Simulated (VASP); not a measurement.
Here is a VASP 6.6.1 calculation.

File POSCAR:

```
WS2
1.0
    3.0212968337      0.0000000000      0.0000000000
   -1.5106484168      2.6165198104      0.0000000000
    0.0000000000      0.0000000000     30.8325707176
W S
1 2
Direct
    0.3333333333      0.6666666667      0.2918991116
    0.6666666667      0.3333333333      0.3443367190
    0.6666666667      0.3333333333      0.2394615041
```

INCAR.step1

```
PREC = Accurate ; ENCUT = 520
ISMEAR = 0 ; SIGMA = 0.01
LREAL = False ; LASPH = True
NELM = 60 ; LDIPOL = True
IDIPOL = 3 ; DIPOL = 0.5 0.5 0.292
NBANDS = 20 ; GGA = PE
ALGO = Normal ; EDIFF = 1E-4
LWAVE = True ; LCHARG = False
```

The input INCAR.step2:

```
PREC = Accurate ; ENCUT = 520
EDIFF = 1E-7 ; ISMEAR = 0
SIGMA = 0.01 ; LREAL = False
LASPH = True ; NELM = 60
ALGO = Normal ; ISIF = 2
LWAVE = False ; LCHARG = False
LDIPOL = True ; IDIPOL = 3
DIPOL = 0.5 0.5 0.292 ; METAGGA = R2SCAN
LMIXTAU = True ; NBANDS = 20
ISTART = 1
```

Contents of KPOINTS:

```
regular mesh
0
Gamma
  12 12 1
```

Potentials or basis: VASP PAW PBE potentials, release 64 (W_sv, S).

Command:

```console
$ cat potpaw_PBE.64/W_sv/POTCAR potpaw_PBE.64/S/POTCAR > POTCAR
$ cp INCAR.step1 INCAR
$ mpirun -np 1 vasp_std > vasp.out
$ cp INCAR.step2 INCAR
$ mpirun -np 1 vasp_std > vasp.out
```

**Question.** Estimate the band gap on the k mesh.

**Answer.** 1.93 eV (least direct gap 2.78 eV).

**Question.** Predict the largest force.

**Answer.** 0.032 eV/Å.

Forces on the atoms (eV/Å):
```
W    0.000  0.000  0.000
S    0.000  0.000  0.032
S    0.000  0.000 -0.032
```

Caveat: the cell differs from its parent crystal (strain -5.0%); the PAW data sets were made with another functional, which shifts forces and pressure a little; spin-orbit coupling is left out, which moves the levels of the heavy elements.

Run time: the r2SCAN single point behind this (3 atoms in its input) took 5.8 min on one MPI rank of Intel Xeon Platinum 8559C (Emerald Rapids). The host was shared with other jobs, which can slow a run.
